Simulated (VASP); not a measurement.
# HfBi3O (Pm-3m) in VASP: single point with PBE

Aim: the single point of HfBi3O with PBE.

Everything below comes from runs of VASP 6.6.1. Logs are shortened: lines on timing, memory, paths and dates and some standing lists are left out, and cuts for length are marked.

## (1) The cell of the first run

Symmetry: Pm-3m, No. 221, cubic system. The conventional cell has a = 4.938 Å, b = 4.938 Å, c = 4.938 Å, α = 90.00°, β = 90.00°, γ = 90.00°. Within 4.6 Å of Hf (site symmetry m-3m) lie 12 Bi at 3.49 Å and 8 O at 4.28 Å. Bi (site symmetry 4/mmm) has 2 O at 2.47 Å within 3.3 Å. Within 3.3 Å of O (site symmetry m-3m) lie 6 Bi at 2.47 Å.

## (2) Single point, PBE

Input file INCAR:

```
ALGO = Normal
EDIFF = 1E-6
ENCUT = 600
GGA = PE
GGA_COMPAT = False
ISIF = 2
ISMEAR = 0
LASPH = True
LCHARG = False
LREAL = False
LWAVE = False
NBANDS = 38
NELM = 120
PREC = Accurate
SIGMA = 0.2
```

Input file KPOINTS:

```
k-points
0
Gamma
  3 3 3
```

Input file POSCAR:

```
HfBi3O
1.0
    4.9383786006      0.0000000000      0.0000000000
    0.0000000000      4.9383786006      0.0000000000
    0.0000000000      0.0000000000      4.9383786006
Hf Bi O
1 3 1
Direct
    0.0000000000      0.0000000000      0.0000000000
    0.0000000000      0.5000000000      0.5000000000
    0.5000000000      0.0000000000      0.5000000000
    0.5000000000      0.5000000000      0.0000000000
    0.5000000000      0.5000000000      0.5000000000
```

Potentials or basis: VASP PAW PBE potentials, release 64 (Hf_pv, Bi_d, O).

Command:

```sh
cat potpaw_PBE.64/Hf_pv/POTCAR potpaw_PBE.64/Bi_d/POTCAR potpaw_PBE.64/O/POTCAR > POTCAR
mpirun -np 1 vasp_std > vasp.out
```

OUTCAR:

```text
EDIFF = 1E-6
   ENCUT = 600
   GGA = PE
   ISIF = 2
   ISMEAR = 0
   LASPH = True
   LREAL = False
   NELM = 120
   PREC = Accurate

 ion  position               nearest neighbor table
   1  0.000  0.000  0.000-   2 3.49   3 3.49   4 3.49   2 3.49   3 3.49   2 3.49   4 3.49   2 3.49
                             3 3.49   4 3.49   3 3.49   4 3.49
   2  0.000  0.500  0.500-   5 2.47   5 2.47   4 3.49   1 3.49   1 3.49   4 3.49   1 3.49   3 3.49
                             1 3.49   3 3.49   4 3.49   3 3.49   4 3.49   3 3.49
   3  0.500  0.000  0.500-   5 2.47   5 2.47   4 3.49   1 3.49   1 3.49   4 3.49   2 3.49   4 3.49
                             2 3.49   4 3.49   1 3.49   2 3.49   1 3.49   2 3.49
   4  0.500  0.500  0.000-   5 2.47   5 2.47   3 3.49   1 3.49   2 3.49   3 3.49   2 3.49   1 3.49
                             3 3.49   3 3.49   1 3.49   2 3.49   2 3.49   1 3.49
   5  0.500  0.500  0.500-   2 2.47   3 2.47   4 2.47   4 2.47   3 2.47   2 2.47

  LATTYP: Found a simple cubic cell.
 ALAT       =     4.9383786006

  Lattice vectors:

 A1 = (   4.9383786006,   0.0000000000,   0.0000000000)
 A2 = (   0.0000000000,   4.9383786006,   0.0000000000)
 A3 = (   0.0000000000,   0.0000000000,   4.9383786006)

Analysis of symmetry for initial positions (statically):
=====================================================================
 Subroutine PRICEL returns:
 Original cell was already a primitive cell.

 Routine SETGRP: Setting up the symmetry group for a
 simple cubic supercell.

 Subroutine GETGRP returns: Found 48 space group operations
 (whereof 48 operations were pure point group operations)
 out of a pool of 48 trial point group operations.

The static configuration has the point symmetry O_h .

Analysis of symmetry for dynamics (positions and initial velocities):
=====================================================================
 Subroutine PRICEL returns:
 Original cell was already a primitive cell.

 Routine SETGRP: Setting up the symmetry group for a
 simple cubic supercell.

 Subroutine GETGRP returns: Found 48 space group operations
 (whereof 48 operations were pure point group operations)
 out of a pool of 48 trial point group operations.

The dynamic configuration has the point symmetry O_h .

 Subroutine INISYM returns: Found 48 space group operations
 (whereof 48 operations are pure point group operations),
 and found     1 'primitive' translations

----------------------------------------------------------------------------------------

                                     Primitive cell

  volume of cell :     120.4351

  direct lattice vectors                    reciprocal lattice vectors
     4.938378601  0.000000000  0.000000000     0.202495613  0.000000000  0.000000000
     0.000000000  4.938378601  0.000000000     0.000000000  0.202495613  0.000000000
     0.000000000  0.000000000  4.938378601     0.000000000  0.000000000  0.202495613

  length of vectors
     4.938378601  4.938378601  4.938378601     0.202495613  0.202495613  0.202495613

  position of ions in fractional coordinates (direct lattice)
     0.000000000  0.000000000  0.000000000
     0.000000000  0.500000000  0.500000000
     0.500000000  0.000000000  0.500000000
     0.500000000  0.500000000  0.000000000
     0.500000000  0.500000000  0.500000000

  ion indices of the primitive-cell ions
   primitive index   ion index
                 1           1
                 2           2
                 3           3
                 4           4
                 5           5

----------------------------------------------------------------------------------------

 KPOINTS: k-points

Automatic generation of k-mesh.
 Grid dimensions read from file:
 generate k-points for:    3    3    3

 Generating k-lattice:

  Cartesian coordinates                     Fractional coordinates (reciprocal lattice)
     0.067498538  0.000000000  0.000000000     0.333333333  0.000000000  0.000000000
     0.000000000  0.067498538  0.000000000     0.000000000  0.333333333  0.000000000
     0.000000000  0.000000000  0.067498538     0.000000000  0.000000000  0.333333333

  Length of vectors
     0.067498538  0.067498538  0.067498538

  Shift w.r.t. Gamma in fractional coordinates (k-lattice)
     0.000000000  0.000000000  0.000000000

 Subroutine IBZKPT returns following result:
 ===========================================

 Found      4 irreducible k-points:

 Following reciprocal coordinates:
            Coordinates               Weight
  0.000000  0.000000  0.000000      1.000000
  0.333333  0.000000  0.000000      6.000000
  0.333333  0.333333  0.000000     12.000000
  0.333333  0.333333  0.333333      8.000000
   k-points           NKPTS =      4   k-points in BZ     NKDIM =      4   number of bands    NBANDS=     38
   number of dos      NEDOS =    301   number of ions     NIONS =      5
   total plane-waves  NPLWV =  64000
   dimension x,y,z NGX =    40 NGY =   40 NGZ =   40
   dimension x,y,z NGXF=    80 NGYF=   80 NGZF=   80
   ions per type =               1   3   1
   NGX,Y,Z   is equivalent  to a cutoff of  13.47, 13.47, 13.47 a.u.
   NGXF,Y,Z  is equivalent  to a cutoff of  26.93, 26.93, 26.93 a.u.
 SYSTEM =  unknown system
   PREC   = accura    normal or accurate (medium, high low for compatibility)
   ISTART =      0    job   : 0-new  1-cont  2-samecut
   ICHARG =      2    charge: 1-file 2-atom 10-const
   ISPIN  =      1    spin polarized calculation?
   LNONCOLLINEAR =      F non collinear calculations
   LSORBIT =      F    spin-orbit coupling
   LASPH  =      T    aspherical Exc in radial PAW
   ENCUT  =  600.0 eV  44.10 Ry    6.64 a.u.   9.86  9.86  9.86*2*pi/ulx,y,z
   NELM   =    120;   NELMIN=  2; NELMDL= -5     # of ELM steps
   EDIFF  = 0.1E-05   stopping-criterion for ELM
   LREAL  =      F    real-space projection
   EDIFFG = 0.1E-04   stopping-criterion for IOM
   NSW    =      0    number of steps for IOM
   IBRION =     -1    ionic relax: 0-MD 1-quasi-New 2-CG
   NFREE  =      0    steps in history (QN), initial steepest desc. (CG)
   ISIF   =      2    stress and relaxation
   ISYM   =      2    0-nonsym 1-usesym 2-fastsym
   POTIM  = 0.5000    time-step for ionic-motion
   TEBEG  =    0.0;   TEEND  =   0.0 temperature during run
   PSTRESS=    0.0 pullay stress
   NELECT =      61.0000    total number of electrons
   NUPDOWN=      -1.0000    fix difference up-down
   EMIN   =  10.00;   EMAX   =-10.00  energy-range for DOS
   EFERMI =   0.00;   METHOD = LEGACY
   ISMEAR =     0;   SIGMA  =   0.20  broadening in eV -4-tet -1-fermi 0-gaus
   EFERMI_NEDOS =   21; number of points for ismear=-14 and -15
   IALGO  =     38    algorithm
   IMIX   =      4    mixing-type and parameters
     AMIX     =   0.40;   BMIX     =  1.00
     AMIX_MAG =   1.60;   BMIX_MAG =  1.00
  volume/ion in A,a.u.               =      24.09       162.55
  Fermi-wavevector in a.u.,A,eV,Ry     =   1.304970  2.466035 23.169982  1.702946
  Thomas-Fermi vector in A             =   2.435870
   LORBIT       =      0    0 simple, 1 ext, 2 COOP (PROOUT), +10 PAW based schemes
   GGA     = PE    functional components
   LHFCALC =     F    Hartree Fock is set to
   AEXX    =    0.0000 exact exchange contribution
   IVDW    =     0    specifies the selected vdW correction
   LEPSILON=     F    determine dielectric tensor
   LRPA    =     F    only Hartree local field effects (RPA)
 non-spin polarized calculation
 Gauss-broadening in eV      SIGMA  =   0.20
  energy-cutoff  :      600.00
  volume of cell :      120.44
 maximum number of plane-waves:      4032
 NGX is ok and might be reduce to    40

 number of electron      60.9999977 magnetization

 Free energy of the ion-electron system (eV)
  ---------------------------------------------------
  ext. energy  EPLUGINS =         0.00000000
  ---------------------------------------------------
  free energy    TOTEN  =       -26.86202512 eV

  energy without entropy =      -26.73452456  energy(sigma->0) =      -26.79827484

 E-fermi :   7.7836     XC(G=0): -10.6888

 val. band max:        7.6872166168   @ k =   0.3333   0.3333   0.3333
 cond. band min:       7.8295055690   @ k =   0.3333   0.3333   0.3333
 fundamental gap:      0.1422889522
 Fermi energy:         7.7835810655

 k-point     1 :       0.0000    0.0000    0.0000
  band No.  band energies     occupation
      1     -24.5241      2.00000
      2     -24.5241      2.00000
      3     -24.5241      2.00000
      4     -15.7491      2.00000
      5     -15.4683      2.00000
      6     -15.4683      2.00000
      7     -15.4683      2.00000
      8     -15.3308      2.00000
      9     -15.3308      2.00000
     10     -15.2556      2.00000
     11     -15.2556      2.00000
     12     -15.2371      2.00000
     13     -15.2371      2.00000
     14     -15.2371      2.00000
     15     -15.2083      2.00000
     16     -15.2083      2.00000
     17     -15.2083      2.00000
     18     -15.1266      2.00000
     19     -11.2711      2.00000
     20      -4.1924      2.00000
     21      -1.9928      2.00000
     22      -1.9928      2.00000
     23       1.0617      2.00000
     24       1.0617      2.00000
     25       1.0617      2.00000
     26       6.1939      2.00000
     27       6.1939      2.00000
     28       6.1939      2.00000
     29       7.5692      1.87038
     30       7.9674      0.19373
     31       7.9674      0.19373
     32       8.0947      0.02779
     33       8.0948      0.02779
     34       8.0948      0.02779
     35       8.1056      0.02279
     36       8.1056      0.02279
     37       8.1056      0.02279
     38      12.9414      0.00000

 k-point     2 :       0.3333    0.0000    0.0000
  band No.  band energies     occupation
      1     -24.5262      2.00000
      2     -24.5242      2.00000
      3     -24.5242      2.00000
      4     -15.6565      2.00000
      5     -15.4655      2.00000
      6     -15.4129      2.00000
      7     -15.4129      2.00000
      8     -15.3736      2.00000
      9     -15.3299      2.00000
     10     -15.2973      2.00000
     11     -15.2973      2.00000
     12     -15.2528      2.00000
     13     -15.2372      2.00000
     14     -15.2279      2.00000
     15     -15.2112      2.00000
     16     -15.2075      2.00000
     17     -15.2075      2.00000
     18     -15.1524      2.00000
     19     -11.3027      2.00000
     20      -4.1196      2.00000
     21      -3.1584      2.00000
     22      -1.8909      2.00000
     23       1.2612      2.00000
     24       1.2612      2.00000
     25       3.6300      2.00000
     26       4.6238      2.00000
     27       5.6543      2.00000
     28       5.9981      2.00000
     29       5.9981      2.00000
     30       6.4596      2.00000
     31       6.4596      2.00000
     32       8.1470      0.01018
     33       8.5210      0.00000
     34       9.6227      0.00000
     35      10.4363      0.00000
     36      10.4363      0.00000
     37      10.6593      0.00000
     38      10.8926      0.00000

 k-point     3 :       0.3333    0.3333    0.0000
  band No.  band energies     occupation
      1     -24.5261      2.00000
      2     -24.5259      2.00000
      3     -24.5243      2.00000
      4     -15.5688      2.00000
      5     -15.4229      2.00000
      6     -15.4033      2.00000
      7     -15.4009      2.00000
      8     -15.3950      2.00000
      9     -15.3493      2.00000
     10     -15.3234      2.00000
     11     -15.3071      2.00000
     12     -15.2843      2.00000
     13     -15.2290      2.00000
     14     -15.2282      2.00000
     15     -15.2148      2.00000
     16     -15.2077      2.00000
     17     -15.1910      2.00000
     18     -15.1668      2.00000
     19     -11.3495      2.00000
     20      -3.9467      2.00000
     21      -3.4760      2.00000
     22      -2.5536      2.00000
     23       1.4909      2.00000
     24       2.9693      2.00000
     25       3.4728      2.00000
     26       3.9088      2.00000
     27       5.4260      2.00000
     28       5.6656      2.00000
     29       5.7705      2.00000
     30       6.1944      2.00000
     31       7.9667      0.19545
     32       8.0586      0.05182
     33       9.3168      0.00000
     34       9.4147      0.00000
     35       9.8667      0.00000
     36      10.6283      0.00000
     37      10.7401      0.00000
     38      11.2940      0.00000

 k-point     4 :       0.3333    0.3333    0.3333
  band No.  band energies     occupation
      1     -24.5260      2.00000
      2     -24.5256      2.00000
      3     -24.5256      2.00000
      4     -15.5076      2.00000
      5     -15.4200      2.00000
      6     -15.4200      2.00000
      7     -15.3890      2.00000
      8     -15.3708      2.00000
      9     -15.3708      2.00000
     10     -15.3269      2.00000
     11     -15.3214      2.00000
     12     -15.3214      2.00000
     13     -15.2527      2.00000
     14     -15.1971      2.00000
     15     -15.1971      2.00000
     16     -15.1908      2.00000
     17     -15.1908      2.00000
     18     -15.1629      2.00000
     19     -11.4075      2.00000
     20      -3.8039      2.00000
     21      -3.3564      2.00000
     22      -3.3564      2.00000
     23       2.8747      2.00000
     24       3.3889      2.00000
     25       3.8242      2.00000
     26       3.8242      2.00000
     27       3.9896      2.00000
     28       3.9896      2.00000
     29       7.5164      1.94112
     30       7.6872      1.50438
     31       7.6872      1.50438
     32       7.8295      0.74538
     33       8.7232      0.00000
     34       8.7232      0.00000
     35       9.5694      0.00000
     36      10.1664      0.00000
     37      11.0526      0.00000
     38      11.0526      0.00000

------------------------ aborting loop because EDIFF is reached ----------------------------------------

  FORCE on cell =-STRESS in cart. coord.  units (eV):
  Direction    XX          YY          ZZ          XY          YZ          ZX
  --------------------------------------------------------------------------------------
  -------------------------------------------------------------------------------------
  Total       -0.1608805     -0.1608805     -0.1608805      0.0000000      0.0000000      0.0000000
  in kB       -2.1402314     -2.1402314     -2.1402314      0.0000000      0.0000000      0.0000000
  external PRESSURE =      -2.1402314 kB  Pullay stress =       0.0000000 kB

 VOLUME and BASIS-vectors are now :
 -----------------------------------------------------------------------------
  energy-cutoff  :      600.00
  volume of cell :      120.44
      direct lattice vectors                 reciprocal lattice vectors
     4.938378601  0.000000000  0.000000000     0.202495613  0.000000000  0.000000000
     0.000000000  4.938378601  0.000000000     0.000000000  0.202495613  0.000000000
     0.000000000  0.000000000  4.938378601     0.000000000  0.000000000  0.202495613

 POSITION                                       TOTAL-FORCE (eV/Angst)
 -----------------------------------------------------------------------------------
      0.00000      0.00000      0.00000         0.000000      0.000000      0.000000
      0.00000      2.46919      2.46919         0.000000      0.000000      0.000000
      2.46919      0.00000      2.46919         0.000000      0.000000      0.000000
      2.46919      2.46919      0.00000         0.000000      0.000000      0.000000
      2.46919      2.46919      2.46919         0.000000      0.000000      0.000000
 -----------------------------------------------------------------------------------
    total drift:                               -0.000000     -0.000000     -0.000000

  FREE ENERGIE OF THE ION-ELECTRON SYSTEM (eV)
  ---------------------------------------------------
  free  energy   TOTEN  =       -26.8620251168 eV

  energy  without entropy=      -26.7345245622  energy(sigma->0) =      -26.79827484
```

It took 34 s on 1 thread of Intel Xeon 8481C, shared host; peak memory 0.25 GiB.

Results:

| Item | Value |
| --- | --- |
| Free energy | -26.8620 eV |
| Pressure | -0.2 GPa |
| Band gap on the k mesh | zero (an odd number of electrons rules out a gap without spin polarisation) |

Caveat: the k points lie up to 0.42 Å⁻¹ apart, too coarse for converged energies and pressures of a metal; spin-orbit coupling is left out, which moves the levels of the heavy elements.

The gap in the log of VASP goes by the Fermi energy; the results here count the filled bands.